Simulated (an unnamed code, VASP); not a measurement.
# In2O3: VASP beside the unnamed code

```
CELL_PARAMETERS angstrom
2.74350 1.58396 4.83667
-2.74350 1.58396 4.83667
0.00000 -3.16792 4.83667
ATOMIC_POSITIONS crystal
In 0.35792 0.35792 0.35792
In 0.14208 0.14208 0.14208
In 0.64208 0.64208 0.64208
In 0.85792 0.85792 0.85792
O 0.54592 0.95408 0.25000
O 0.25000 0.54592 0.95408
O 0.95408 0.25000 0.54592
O 0.45408 0.04592 0.75000
O 0.75000 0.45408 0.04592
O 0.04592 0.75000 0.45408
```

Alike in both runs: functional PBE; k mesh 7 × 7 × 7; occupations fermi-dirac, width 0.02 eV; no spin polarisation.

The unnamed code relaxed the structure, and its values are those at the end. VASP's run is a single point on that final structure, the one shown.

```csv
,VASP,unnamed code
version,VASP 6.6.1,unnamed code
potentials or method,"VASP PAW PBE potentials, release 64 (In_d, O)","plane-wave PAW, scalar-relativistic"
plane-wave cutoff (eV),520,420
valence electrons in the cell,88,88
```

The unnamed code gave:

* gap on the k mesh at the Fermi level (eV): 1.29
* pressure (GPa): 8.3
* rms of the force components (eV/Å): 0.005

Task: Which values does VASP return?

Result: gap on the k mesh at the Fermi level (eV): 1.28; pressure (GPa): 8.8; rms of the force components (eV/Å): 0.012.

With one functional, cell and mesh, what is left measures potentials, basis and numerics. The unnamed code's warnings: stress scf threshold loose.

Cost of the runs:

|  | VASP | unnamed code |
| --- | --- | --- |
| wall time | not given | 12 s |
| run on | 1 core | 4 threads |
| processor | Intel Xeon 6975P-C (Granite Rapids) | Arm Neoverse V2 |
| launch command | `mpirun -np 1 vasp_std > vasp.out` | `dft run input.yaml --threads 4 --pin off --max-ram 8192MiB --backend cpu --events-out ev --progress --plain --runs-dir out` |

Each time is that of a single run on a shared host, so it is rough. The unnamed code's time covers its whole relaxation, of 3 steps. The unnamed code was a development build. These times show the scale of the cost.
